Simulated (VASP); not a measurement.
Write the native input for VASP 6.6.1 that does the following.

```
Task                   : single point
Functional             : PBE
Potentials or basis    : VASP PAW PBE potentials, release 64 (Al)
Cutoff                 : 520 eV
k mesh                 : 3 × 3 × 3
Occupations            : gaussian, width 0.15 eV
Spin                   : no spin polarisation
Dipole correction      : no
Further INCAR settings : LREAL = Auto; ALGO = Normal; EDIFF = 1e-06; NBANDS = 68
```

The structure of Al (a cell with a defect) lies in POSCAR:

```
Al
1.0
    8.1000000000      0.0000000000      0.0000000000
    0.0000000000      8.1000000000      0.0000000000
    0.0000000000      0.0000000000      8.1000000000
Al
31
Direct
    0.7500000000      0.2500000000      0.0000000000
    0.7500000000     -0.0013338272      0.2513338272
    0.0026946914      0.0026946914      0.0000000000
    0.4973053086      0.0026946914      0.0000000000
    0.4973053086      0.4973053086      0.0000000000
    0.7500000000      0.7500000000      0.0000000000
    0.2500000000      0.0026946914      0.2473053086
    0.4973053086      0.2500000000      0.2473053086
    0.7500000000      0.5013338272      0.2513338272
    0.5013338272     -0.0013338272      0.5000000000
    0.7500000000      0.2500000000      0.5000000000
    0.7500000000     -0.0013338272      0.7486661728
    0.0026946914      0.4973053086      0.0000000000
    0.2500000000      0.7500000000      0.0000000000
    0.0026946914      0.2500000000      0.2473053086
    0.2500000000      0.4973053086      0.2473053086
    0.5013338272      0.7500000000      0.2513338272
   -0.0013338272     -0.0013338272      0.5000000000
    0.2500000000      0.2500000000      0.5000000000
    0.5013338272      0.5013338272      0.5000000000
    0.7500000000      0.7500000000      0.5000000000
    0.2500000000      0.0026946914      0.7526946914
    0.4973053086      0.2500000000      0.7526946914
    0.7500000000      0.5013338272      0.7486661728
   -0.0013338272      0.7500000000      0.2513338272
   -0.0013338272      0.5013338272      0.5000000000
    0.2500000000      0.7500000000      0.5000000000
    0.0026946914      0.2500000000      0.7526946914
    0.2500000000      0.4973053086      0.7526946914
    0.5013338272      0.7500000000      0.7486661728
   -0.0013338272      0.7500000000      0.7486661728
```

One way to write it, as run:

INCAR

```
SYSTEM = Al
PREC = Accurate
ENCUT = 520
EDIFF = 1E-6
ISMEAR = 0
SIGMA = 0.15
LREAL = Auto
LASPH = .True.
NELM = 60
ALGO = Normal
ISIF = 2
LWAVE = .False.
LCHARG = .True.
GGA = PE
LELF = .True.
LVHAR = .True.
NBANDS = 68
```

KPOINTS

```
Automatic mesh
0
Gamma
  3 3 3
  0 0 0
```

Potentials or basis: VASP PAW PBE potentials, release 64 (Al).

Run with:

```console
$ cat potpaw_PBE.64/Al/POTCAR > POTCAR
$ mpirun -np 1 vasp_std > vasp.out
```

Results of the run:

```yaml
Pressure: -1.2 GPa
Largest_force: 0.035 eV/Å
Band_gap_on_the_k_mesh: zero (an odd number of electrons rules out a gap without spin polarisation)
```

Run time: 3 min on 1 thread of Intel(R) Xeon(R) Platinum 8488C (Sapphire Rapids), with other jobs on the host, peak memory 0.48 GiB.
